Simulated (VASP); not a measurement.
A run of VASP 6.6.1 is set up as follows.

The input POSCAR:

```
AlN
1.0
   -1.5533663969      2.6905095222      0.0000000000
    0.0000000000      0.0000000000      4.9786050945
    4.6600991908      2.6905095222      0.0000000000
Al N
4 4
Direct
    0.5000000000      0.9971958510      0.1666666670
    0.0000000000      0.9971958510      0.6666666670
    0.0000000000      0.4971958510      0.3333333330
    0.5000000000      0.4971958510      0.8333333330
    0.5000000000      0.3788041490      0.1666666670
    0.0000000000      0.3788041490      0.6666666670
    0.0000000000      0.8788041490      0.3333333330
    0.5000000000      0.8788041490      0.8333333330
```

File INCAR.step1:

```
  PREC = Accurate
  ENCUT = 660
  ISMEAR = -1
  SIGMA = 0.02
  LREAL = False
  LASPH = True
  NELM = 120
  NBANDS = 26
  GGA = PE
  ALGO = Normal
  EDIFF = 1E-5
  LWAVE = True
  LCHARG = False
  GGA_COMPAT = False
```

INCAR.step2

```
  PREC = Accurate
  ENCUT = 660
  EDIFF = 1E-6
  ISMEAR = -1
  SIGMA = 0.02
  LREAL = False
  LASPH = True
  NELM = 120
  ALGO = Normal
  ISIF = 2
  LWAVE = False
  LCHARG = False
  METAGGA = R2SCAN
  LMIXTAU = True
  NBANDS = 26
  ISTART = 1
  GGA_COMPAT = False
```

Contents of KPOINTS:

```
Automatic mesh
0
Gamma
  10 6 6
```

Potentials or basis: VASP PAW PBE potentials, release 64 (Al, N).

Launch:

```sh
$ cat potpaw_PBE.64/Al/POTCAR potpaw_PBE.64/N/POTCAR > POTCAR
$ cp INCAR.step1 INCAR
$ mpirun -np 1 vasp_std > vasp.out
$ cp INCAR.step2 INCAR
$ mpirun -np 1 vasp_std > vasp.out
```

(1) Predict the pressure.

(2) Estimate the band gap on the k mesh.

Answers

(1) -0.4 GPa.

(2) 4.92 eV.

Caveat: the PAW data sets were made with another functional, which shifts forces and pressure a little.

Cost: the r2SCAN single point behind this (8 atoms in its input) took 28 min of wall time on one MPI rank of virtual AMD Turin. The host was shared with other jobs, which can slow a run.
